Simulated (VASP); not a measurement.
Al2C, 3 atoms in the cell. Symmetry: I4/mmm, No. 139, tetragonal system. The conventional cell has a = 3.643 Å, b = 3.643 Å, c = 5.975 Å, α = 90.00°, β = 90.00°, γ = 90.00°. Within 1.5 Å of Al (site symmetry 4mm) lie 1 Al at 1.11 Å. Within 3.2 Å of C (site symmetry 4/mmm) lie 10 Al at 2.43 to 2.64 Å. 

| Item | Value |
| --- | --- |
| Program | VASP 6.6.1 |
| Task | relaxation of cell and atoms |
| Functional | PBE |
| Potentials or basis | VASP PAW PBE potentials, release 64 (Al, C) |
| Cutoff | 600 eV |
| k mesh | 6 × 6 × 6 |
| Occupations | gaussian, width 0.1 eV |
| Spin | no spin polarisation |
| Dipole correction | no |
| Further INCAR settings | ALGO = Normal; EDIFF = 1e-07; IBRION = 2; EDIFFG = -0.04; NSW = 90; ISIF = 3 |

Potentials or basis: VASP PAW PBE potentials, release 64 (Al, C).

Run with:

```sh
$ cat potpaw_PBE.64/Al/POTCAR potpaw_PBE.64/C/POTCAR > POTCAR
$ mpirun -np 1 vasp_std > vasp.out
```

Hardware: 1 thread of Intel Xeon 8481C, on a shared host.

**Question.** How long does it take, and how much memory?

**Answer.** Run time: 3.8 min on 1 thread of Intel Xeon 8481C, with other jobs on the host, peak memory 0.19 GiB. Counts: scf iterations 259, k points 30, ion steps 27.
